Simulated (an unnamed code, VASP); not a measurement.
# Cl in VASP and in the unnamed code

Contents of INCAR:

```
ALGO     = Normal         # electronic algorithm
EDIFF    = 1E-8           # SCF threshold, eV
ENCUT    = 520            # plane-wave cutoff, eV
GGA      = PE             # functional
ISIF     = 2              # what is computed and relaxed
ISMEAR   = -1             # smearing method
LASPH    = True           # aspherical terms in the spheres
LCHARG   = False          # write CHGCAR
LEFG     = True         
LREAL    = False          # projectors in reciprocal space
LWAVE    = False          # write WAVECAR
NBANDS   = 10             # bands
NELM     = 80             # most SCF steps
PREC     = Accurate       # precision mode
SIGMA    = 0.05           # smearing width, eV
```

The input KPOINTS:

```
k-points
0
Gamma
  18 18 18
```

Contents of POSCAR:

```
Cl
1.0
    2.8604578128      0.0000000000      0.0000000000
    0.0000000000      2.8604578128      0.0000000000
    0.0000000000      0.0000000000      2.8604578128
Cl
1
Direct
    0.0000000000      0.0000000000      0.0000000000
```

Input for the unnamed code:

```yaml
crystal:
  lattice:
    - [2.8604578128, 0.0, 0.0]
    - [0.0, 2.8604578128, 0.0]
    - [0.0, 0.0, 2.8604578128]
  atoms:
    - { symbol: Cl, position: [0.0, 0.0, 0.0] }
kpoints:
  mp_grid: { grid: [18, 18, 18] }
  band_path:
    path:
      - [0.0, 0.0, 0.0]
      - [0.0, 0.5, 0.0]
      - [0.5, 0.5, 0.0]
      - [0.0, 0.0, 0.0]
      - [0.5, 0.5, 0.5]
      - [0.0, 0.5, 0.0]
      - [0.5, 0.5, 0.5]
      - [0.5, 0.5, 0.0]
    npoints: 8
scf:
  occupations: { method: fermi_dirac, width: 0.05 }
hamiltonian:
  xc: pbe
  pseudopotentials: { kind: paw }
output:
  forces: true
  stress: true
  eigenvalues: true
  efg: { contact_densities: true }
  populations: true
  bader: true
  dos: { projected: true, de: 0.2, e_range: [-14, 8] }
```

Alike in both runs: task electric field gradients; functional PBE; k mesh 18 × 18 × 18; occupations fermi-dirac, width 0.05 eV; no spin polarisation.

|  | VASP | unnamed code |
| --- | --- | --- |
| version | VASP 6.6.1 | unnamed code |
| potentials or method | VASP PAW PBE potentials, release 64 (Cl) | PAW with the unnamed code's default frozen-core files, scalar-relativistic |
| plane-wave cutoff (eV) | 520 | 420 |
| valence electrons in the cell | 7 | 7 |

|  | VASP | unnamed code | unnamed code less VASP |
| --- | --- | --- | --- |
| pressure (GPa) | -0.1 | 0.0 | +0.09 |
